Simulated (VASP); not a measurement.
The system is Mg2C.

```
Mg C
1.0
     2.79525    0.00000    0.00000
    -1.39763    2.42076    0.00000
     0.00000    0.00000    5.35483
Mg C
2 1
Cartesian
  0.0000 1.6138 4.2974
  1.3976 0.8069 1.0574
  0.0000 0.0000 0.0000
```

| Item | Value |
| --- | --- |
| Program | VASP 6.6.1 |
| Task | relaxation of cell and atoms |
| Functional | PBE |
| Dispersion | D3(BJ) |
| Potentials or basis | VASP PAW PBE potentials, release 64 (Mg, C) |
| Cutoff | 600 eV |
| k mesh | 6 × 6 × 4 |
| Occupations | gaussian, width 0.1 eV |
| Spin | no spin polarisation |

At the start: pressure 57.2 GPa; volume 12.08 Å³/atom.

Where does the relaxation end?

Over 16 steps the energy falls by 900.8 meV/atom and the volume is 16.13 Å³/atom (+33.5 %); space group P-3m1 (No. 164, to 0.1 Å) before and after.

Step by step:
```
step  energy change (eV)  largest force (eV/Å)  pressure (GPa)  volume (Å³)
   1              0.0000                4.5292           57.20        36.23
   2             -1.3603                1.5807          -12.90        63.72
   3             -2.2732                0.5312           -0.38        49.42
   4             -2.2737                0.4870            0.14        49.13
   5             -2.4007                0.4417            0.01        49.45
   6             -2.6548                0.2453           -0.58        49.86
   7             -2.3217                0.8919           -3.53        47.98
   8             -2.6830                0.3435           -1.83        49.81
   9             -2.6442                0.0299           -2.75        49.32
  10             -2.6914                0.1245           -2.24        49.71
  11             -2.6910                0.2467           -2.13        49.75
  12             -2.6920                0.2035           -2.18        49.74
  13             -2.6844                0.3872            2.74        47.09
  14             -2.7018                0.0511           -0.23        48.59
  15             -2.7018                0.0564           -0.19        48.57
  16             -2.7023                0.0132            0.02        48.39
```

Final structure:
```
Mg C
1.0
     3.45204    0.00000    0.00000
    -1.72602    2.98956    0.00000
     0.00000    0.00000    4.68890
Mg C
2 1
Direct
  0.33333 0.66667 0.79417
  0.66667 0.33333 0.20583
  0.00000 0.00000 0.00000
```

Caveat: the k points lie up to 0.35 Å⁻¹ apart in the final cell, too coarse for converged energies and pressures of a metal; the volume moved by over 15 % at a fixed basis, so the end points are rough.

The PBE+D3(BJ) cell relaxation behind this (3 atoms in its input) needed 1.9 min of wall time on one MPI rank of Intel Xeon (Emerald Rapids). Launch command: `mpirun -np 1 vasp_std > vasp.out`. The host was shared with other jobs, which can slow a run.
